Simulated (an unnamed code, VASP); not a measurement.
**Lu in VASP and in the unnamed code**

```
CELL_PARAMETERS angstrom
-1.97455 1.97455 1.97455
1.97455 -1.97455 1.97455
1.97455 1.97455 -1.97455
ATOMIC_POSITIONS crystal
Lu 0.00000 0.00000 0.00000
```

Alike in both runs: task single point; functional r2SCAN; k mesh 13 × 13 × 13; occupations fermi-dirac, width 0.1 eV; no spin polarisation.

```csv
,VASP,unnamed code
version,VASP 6.6.1,unnamed code
potentials or method,"VASP PAW PBE potentials, release 64 (Lu)","plane waves (500 eV) with PAW, scalar-relativistic"
plane-wave cutoff (eV),520,500
valence electrons in the cell,25,25
```

|  | VASP | unnamed code | unnamed code less VASP |
| --- | --- | --- | --- |
| pressure (GPa) | -1.3 | -1.6 | -0.39 |

VASP's potentials were made for PBE, not for r2SCAN.

Spin-orbit coupling is off throughout.

Cost of the runs:

|  | VASP | unnamed code |
| --- | --- | --- |
| wall time | not given | 13 s |
| run on | 1 core | 1 thread |
| processor | Intel Xeon 8259CL | Intel Xeon Platinum 8259CL (Skylake/Cascade Lake) |
| launch command | `mpirun -np 1 vasp_std > vasp.out` | `dft run input.yaml --threads 1 --pin off --max-ram 3584MiB --backend cpu --events-out ev --progress --plain --runs-dir out` |

Each run was timed once on a shared host, so it is rough. A time includes anything else that the run computed. The unnamed code was a development build.
